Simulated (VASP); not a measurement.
Crystal: N.

```
CELL_PARAMETERS angstrom
0.00000 2.05660 2.05660
2.05660 0.00000 2.05660
2.05660 2.05660 0.00000
ATOMIC_POSITIONS crystal
N 0.00000 0.00000 0.00000
N 0.25000 0.25000 0.25000
```

Base run:

```yaml
Program: VASP 6.6.1
Functional: PBE
Potentials_or_basis: VASP PAW PBE potentials, release 64 (N)
Cutoff: 520 eV
k_mesh: 13 × 13 × 13
Occupations: fermi-dirac, width 0.08 eV
Spin: no spin polarisation
```

Its results: band gap on the k mesh zero (bands 5 and 6 overlap by 1.46 eV); pressure 8.7 GPa.

**Question.** The run is repeated on the same cell with these changes: k mesh from 13 × 13 × 13 to 16 × 16 × 16; further incar settings from ALGO = Normal; EDIFF = 1e-06; NBANDS = 12 to ALGO = Normal; EDIFF = 1e-08; NBANDS = 12. What comes out?

**Answer.** Band gap on the k mesh zero (bands 5 and 6 overlap by 1.93 eV); pressure 9.3 GPa.

Caveats: the cell stands under pressure.

Run times: of two timed runs behind this (inputs of 2 atoms), the shorter took 14 s of wall time and the longer 20 s, on one MPI rank of Intel Xeon Platinum 8375C (Ice Lake). Among them: PBE single point, 14 s. The hosts were shared with other jobs, which can slow a run.
